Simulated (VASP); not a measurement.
# NaF (Fm-3m) in VASP: single point with PBE

Aim: the single point of NaF with PBE.

All numbers are computed with VASP 6.6.1; they aren't measurements. Logs are shortened: lines on timing, memory, paths and dates and some standing lists are left out, and cuts for length are marked.

## 1. The cell of the first run

It takes space group Fm-3m (No. 225, cubic). Conventional cell: a = 4.154 Å, b = 4.154 Å, c = 4.154 Å, α = 90.00°, β = 90.00°, γ = 90.00°. Na (site symmetry m-3m) has 6 F at 2.08 Å within 2.7 Å. Within 2.7 Å of F (site symmetry m-3m) lie 6 Na at 2.08 Å.

## 2. Single point, PBE

The input, INCAR:

```
SYSTEM = NaF
  PREC = Accurate
  ENCUT = 600
  EDIFF = 1E-6
  ISMEAR = 0
  SIGMA = 0.025
  LREAL = .FALSE.
  LASPH = .TRUE.
  NELM = 120
  ALGO = Normal
  ISIF = 2
  LWAVE = .FALSE.
  LCHARG = .FALSE.
  GGA = PE
  NBANDS = 14
  GGA_COMPAT = .FALSE.
```

The input, KPOINTS:

```
Automatic mesh
0
G
  11 11 11
  0 0 0
```

The input, POSCAR:

```
NaF
1.0
    0.0000000000      2.0768728316      2.0768728316
    2.0768728316      0.0000000000      2.0768728316
    2.0768728316      2.0768728316      0.0000000000
Na F
1 1
Direct
    0.0000000000      0.0000000000      0.0000000000
    0.5000000000      0.5000000000      0.5000000000
```

Potentials or basis: VASP PAW PBE potentials, release 64 (Na_pv, F).

Started as:

```sh
> cat potpaw_PBE.64/Na_pv/POTCAR potpaw_PBE.64/F/POTCAR > POTCAR
> mpirun -np 1 vasp_std > vasp.out
```

OUTCAR:

```text
SYSTEM = NaF
   PREC = Accurate
   ENCUT = 600
   EDIFF = 1E-6
   ISMEAR = 0
   LREAL = .FALSE.
   LASPH = .TRUE.
   NELM = 120
   ISIF = 2
   GGA = PE

 ion  position               nearest neighbor table
   1  0.000  0.000  0.000-   2 2.08   2 2.08   2 2.08   2 2.08   2 2.08   2 2.08
   2  0.500  0.500  0.500-   1 2.08   1 2.08   1 2.08   1 2.08   1 2.08   1 2.08

  LATTYP: Found a face centered cubic cell.
 ALAT       =     4.1537456632

  Lattice vectors:

 A1 = (   0.0000000000,   2.0768728316,   2.0768728316)
 A2 = (   2.0768728316,   0.0000000000,   2.0768728316)
 A3 = (   2.0768728316,   2.0768728316,   0.0000000000)

Analysis of symmetry for initial positions (statically):
=====================================================================
 Subroutine PRICEL returns:
 Original cell was already a primitive cell.

 Routine SETGRP: Setting up the symmetry group for a
 face centered cubic supercell.

 Subroutine GETGRP returns: Found 48 space group operations
 (whereof 48 operations were pure point group operations)
 out of a pool of 48 trial point group operations.

The static configuration has the point symmetry O_h .

Analysis of symmetry for dynamics (positions and initial velocities):
=====================================================================
 Subroutine PRICEL returns:
 Original cell was already a primitive cell.

 Routine SETGRP: Setting up the symmetry group for a
 face centered cubic supercell.

 Subroutine GETGRP returns: Found 48 space group operations
 (whereof 48 operations were pure point group operations)
 out of a pool of 48 trial point group operations.

The dynamic configuration has the point symmetry O_h .

 Subroutine INISYM returns: Found 48 space group operations
 (whereof 48 operations are pure point group operations),
 and found     1 'primitive' translations

----------------------------------------------------------------------------------------

                                     Primitive cell

  volume of cell :      17.9168

  direct lattice vectors                    reciprocal lattice vectors
     0.000000000  2.076872832  2.076872832    -0.240746565  0.240746565  0.240746565
     2.076872832  0.000000000  2.076872832     0.240746565 -0.240746565  0.240746565
     2.076872832  2.076872832  0.000000000     0.240746565  0.240746565 -0.240746565

  length of vectors
     2.937141726  2.937141726  2.937141726     0.416985282  0.416985282  0.416985282

  position of ions in fractional coordinates (direct lattice)
     0.000000000  0.000000000  0.000000000
     0.500000000  0.500000000  0.500000000

  ion indices of the primitive-cell ions
   primitive index   ion index
                 1           1
[... 87 lines left out ...]
   EFERMI =   0.00;   METHOD = LEGACY
   ISMEAR =     0;   SIGMA  =   0.03  broadening in eV -4-tet -1-fermi 0-gaus
   EFERMI_NEDOS =   21; number of points for ismear=-14 and -15
   IALGO  =     38    algorithm
   IMIX   =      4    mixing-type and parameters
     AMIX     =   0.40;   BMIX     =  1.00
     AMIX_MAG =   1.60;   BMIX_MAG =  1.00
  volume/ion in A,a.u.               =       8.96        60.45
  Fermi-wavevector in a.u.,A,eV,Ry     =   1.507871  2.849464 30.935238  2.273676
  Thomas-Fermi vector in A             =   2.618400
   LORBIT       =      0    0 simple, 1 ext, 2 COOP (PROOUT), +10 PAW based schemes
   GGA     = PE    functional components
   LHFCALC =     F    Hartree Fock is set to
   AEXX    =    0.0000 exact exchange contribution
   IVDW    =     0    specifies the selected vdW correction
   LEPSILON=     F    determine dielectric tensor
   LRPA    =     F    only Hartree local field effects (RPA)
 non-spin polarized calculation
 Gauss-broadening in eV      SIGMA  =   0.03
  energy-cutoff  :      600.00
  volume of cell :       17.92
 maximum number of plane-waves:       609
   NGX = 11   NGY = 11   NGZ = 11

 number of electron      14.0000007 magnetization

 Free energy of the ion-electron system (eV)
  ---------------------------------------------------
  ext. energy  EPLUGINS =         0.00000000
  ---------------------------------------------------
  free energy    TOTEN  =        -7.85769105 eV

  energy without entropy =       -7.85769105  energy(sigma->0) =       -7.85769105

 E-fermi :  -0.0553     XC(G=0): -10.8402

 val. band max:       -0.2280792622   @ k =   0.0000   0.0000   0.0000
 cond. band min:       8.2736351885   @ k =   0.0000   0.0000   0.0000
 fundamental gap:      8.5017144506
 Fermi energy:        -0.0553244569

 k-point     1 :       0.0000    0.0000    0.0000
  band No.  band energies     occupation
      1     -20.1435      2.00000
      2     -18.3520      2.00000
      3     -18.3520      2.00000
      4     -18.3520      2.00000
      5      -0.2281      2.00000
      6      -0.2281      2.00000
      7      -0.2281      2.00000
      8       8.2736      0.00000
      9      21.0865      0.00000
     10      21.0865      0.00000
     11      21.0865      0.00000
     12      24.7201      0.00000
     13      27.3040      0.00000
     14      27.3040      0.00000
[... 377 lines left out ...]
      1     -20.5310      2.00000
      2     -18.4510      2.00000
      3     -18.3547      2.00000
      4     -17.7342      2.00000
      5      -1.7418      2.00000
      6      -0.6887      2.00000
      7      -0.5526      2.00000
      8      11.2304      0.00000
      9      16.5854      0.00000
     10      21.8348      0.00000
     11      23.3703      0.00000
     12      25.2851      0.00000
     13      26.7599      0.00000
     14      31.7219      0.00000

 [... further k-points ...]

------------------------ aborting loop because EDIFF is reached ----------------------------------------

  FORCE on cell =-STRESS in cart. coord.  units (eV):
  Direction    XX          YY          ZZ          XY          YZ          ZX
  --------------------------------------------------------------------------------------
  -------------------------------------------------------------------------------------
  Total        4.4171134      4.4171134      4.4171134      0.0000000      0.0000000     -0.0000000
  in kB      394.9930180    394.9930180    394.9930180      0.0000000      0.0000000     -0.0000000
  external PRESSURE =     394.9930180 kB  Pullay stress =       0.0000000 kB

 VOLUME and BASIS-vectors are now :
 -----------------------------------------------------------------------------
  energy-cutoff  :      600.00
  volume of cell :       17.92
      direct lattice vectors                 reciprocal lattice vectors
     0.000000000  2.076872832  2.076872832    -0.240746565  0.240746565  0.240746565
     2.076872832  0.000000000  2.076872832     0.240746565 -0.240746565  0.240746565
     2.076872832  2.076872832  0.000000000     0.240746565  0.240746565 -0.240746565

 POSITION                                       TOTAL-FORCE (eV/Angst)
 -----------------------------------------------------------------------------------
      0.00000      0.00000      0.00000        -0.000000     -0.000000      0.000000
      2.07687      2.07687      2.07687         0.000000      0.000000     -0.000000
 -----------------------------------------------------------------------------------
    total drift:                                0.000000     -0.000000      0.000000

  FREE ENERGIE OF THE ION-ELECTRON SYSTEM (eV)
  ---------------------------------------------------
  free  energy   TOTEN  =        -7.8576910502 eV

  energy  without entropy=       -7.8576910502  energy(sigma->0) =       -7.85769105
```

OSZICAR:

```text
N       E                     dE             d eps       ncg     rms          rms(c)
DAV:   1     0.110187679889E+03    0.11019E+03   -0.84977E+03  1586   0.147E+03
DAV:   2    -0.410139941390E+01   -0.11429E+03   -0.10791E+03  1658   0.374E+02
DAV:   3    -0.878029140780E+01   -0.46789E+01   -0.46701E+01  2000   0.675E+01
DAV:   4    -0.881123183551E+01   -0.30940E-01   -0.30939E-01  1676   0.570E+00
DAV:   5    -0.881146773921E+01   -0.23590E-03   -0.23590E-03  2024   0.502E-01    0.575E+00
DAV:   6    -0.786757659938E+01    0.94389E+00   -0.26358E+00  2058   0.185E+01    0.163E+00
DAV:   7    -0.785796722967E+01    0.96094E-02   -0.53250E-02  1704   0.268E+00    0.105E+00
DAV:   8    -0.785748910167E+01    0.47813E-03   -0.19895E-02  1694   0.230E+00    0.129E-01
DAV:   9    -0.785765333676E+01   -0.16424E-03   -0.25230E-03  2362   0.701E-01    0.604E-02
DAV:  10    -0.785769198527E+01   -0.38649E-04   -0.38550E-04  1670   0.247E-01    0.113E-02
DAV:  11    -0.785769165953E+01    0.32574E-06   -0.18355E-05  1874   0.526E-02    0.528E-03
DAV:  12    -0.785769105017E+01    0.60936E-06   -0.34694E-06  1670   0.184E-02
   1 F= -.78576911E+01 E0= -.78576911E+01  d E =-.581323E-25
```

It took 6.5 s on 1 thread of Intel Xeon Platinum 8375C at 2.90GHz (Ice Lake), shared host; peak memory 0.14 GiB.

Results:

| Quantity | Value |
| --- | --- |
| Free energy | -7.8577 eV |
| Pressure | 39.5 GPa |
| Band gap on the k mesh | 8.50 eV |

Caveat: the cell stands under pressure; an odd mesh through Γ misses points on the zone boundary, where band edges can lie.
